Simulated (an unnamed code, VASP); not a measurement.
Two plane-wave programs on Ga3Sb

File INCAR:

```
SYSTEM = Ga3Sb
PREC     = Accurate       ! precision mode
ENCUT    = 520            ! plane-wave cutoff, eV
EDIFF    = 1E-6           ! SCF threshold, eV
ISMEAR   = 0              ! smearing method
SIGMA    = 0.1            ! smearing width, eV
LREAL    = .FALSE.        ! projectors in reciprocal space
LASPH    = .TRUE.         ! aspherical terms in the spheres
NELM     = 80             ! most SCF steps
ALGO     = Fast           ! electronic algorithm
ISIF     = 2              ! what is computed and relaxed
LWAVE    = .FALSE.        ! write WAVECAR
LCHARG   = .TRUE.         ! write CHGCAR
LELF     = .TRUE.         ! ELF
LVHAR    = .TRUE.       
NBANDS   = 30             ! bands
```

File KPOINTS:

```
Automatic mesh
0
G
  14 14 14
  0 0 0
```

File POSCAR:

```
Ga3Sb
1.0
   -2.1587990000      2.1587990000      4.7604840000
    2.1587990000     -2.1587990000      4.7604840000
    2.1587990000      2.1587990000     -4.7604840000
Ga Sb
3 1
Direct
    0.7500000000      0.2500000000      0.5000000000
    0.2500000000      0.7500000000      0.5000000000
    0.5000000000      0.5000000000      0.0000000000
    0.0000000000      0.0000000000      0.0000000000
```

Input for the unnamed code:

```yaml
crystal:
  lattice:
    - [-2.158799, 2.158799, 4.760484]
    - [2.158799, -2.158799, 4.760484]
    - [2.158799, 2.158799, -4.760484]
  atoms:
    - { symbol: Ga, position: [0.75, 0.25, 0.5] }
    - { symbol: Ga, position: [0.25, 0.75, 0.5] }
    - { symbol: Ga, position: [0.5, 0.5, 0.0] }
    - { symbol: Sb, position: [0.0, 0.0, 0.0] }
basis:
  ecutwfc: 420
kpoints:
  mp_grid: { grid: [14, 14, 14] }
hamiltonian:
  xc: lda
scf:
  occupations: { method: gaussian, width: 0.1 }
output:
  forces: true
  stress: true
  eigenvalues: true
```

Alike in both runs: task single point; functional LDA; k mesh 14 × 14 × 14; occupations gaussian, width 0.1 eV; no spin polarisation.

|  | VASP | unnamed code |
| --- | --- | --- |
| version | VASP 6.6.1 | unnamed code |
| potentials or method | VASP PAW LDA potentials, release 64 (Ga_d, Sb) | scalar-relativistic, plane waves, PAW |
| plane-wave cutoff (eV) | 520 | 420 |
| valence electrons in the cell | 44 | 54 |

|  | VASP | unnamed code | unnamed code less VASP |
| --- | --- | --- | --- |
| gap on the k mesh at the Fermi level (eV) | none | none | - |
| pressure (GPa) | -4.8 | -4.8 | -0.04 |
| traceless stress, the component that is largest in VASP (GPa) | -0.24 | -0.26 | -0.017 |

LDA's correlation is that of Perdew and Zunger in VASP and of Perdew and Wang (1992) in the unnamed code. A gap of «none» marks a metal or a gap that the smearing closes. VASP's potentials hold 44 valence electrons a cell and the unnamed code's 54, so a difference there can come from the potentials and not from the codes.

Neither program's run includes spin-orbit coupling.

How long it took:

- unnamed code: 46 s of wall time on 1 thread of an Intel Xeon at 2.7 GHz, started by `dft run input.yaml --threads 1 --pin off --max-ram 2560MiB --backend cpu --events-out ev --progress --plain --runs-dir out`.

Each run was timed once on a shared host, so it is rough. A run may also have computed things that aren't shown. The unnamed code was a development build. These times show the scale of the cost.
